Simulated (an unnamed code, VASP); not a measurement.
# CaO: VASP beside the unnamed code

```
Ca O
1.0
     0.00000    2.41537    2.41537
     2.41537    0.00000    2.41537
     2.41537    2.41537    0.00000
Ca O
1 1
Direct
  0.00000 0.00000 0.00000
  0.50000 0.50000 0.50000
```

Alike in both runs: functional PBE; k mesh 8 × 8 × 8; occupations gaussian, width 0.02 eV; no spin polarisation.

The unnamed code relaxed the structure, and its values are those at the end. VASP's run is a single point on that final structure, the one shown.

|  | VASP | unnamed code |
| --- | --- | --- |
| version | VASP 6.6.1 | unnamed code |
| potentials or method | VASP PAW PBE potentials, release 64 (Ca_sv, O) | scalar-relativistic, plane waves, PAW |
| plane-wave cutoff (eV) | 520 | 420 |
| valence electrons in the cell | 16 | 16 |

VASP gave:

| Property | Result |
| --- | --- |
| gap on the k mesh at the Fermi level (eV) | 3.64 |
| least direct gap on the mesh (eV) | 4.02 |
| pressure (GPa) | 0.5 |

Question: Which values does the unnamed code return?

Answer: gap on the k mesh at the Fermi level (eV): 3.66; least direct gap on the mesh (eV): 4.03; pressure (GPa): 0.0.

The functional is the same, so the differences come from potentials, cutoffs and numerics.

Time and hardware:

|  | VASP | unnamed code |
| --- | --- | --- |
| wall time | not given | 1.8 s |
| run on | 1 core | 1 thread |
| processor | Intel Xeon 6975P-C (Granite Rapids) | Intel Xeon at 2.7 GHz |
| launch command | `mpirun -np 1 vasp_std > vasp.out` | `dft run input.yaml --threads 1 --pin off --max-ram 2560MiB --backend cpu --events-out ev --progress --plain --runs-dir out` |

Each run was timed once on a shared host, so it is rough. The unnamed code's time covers its whole relaxation, of 2 steps. The unnamed code was a development build. These times show the scale of the cost.
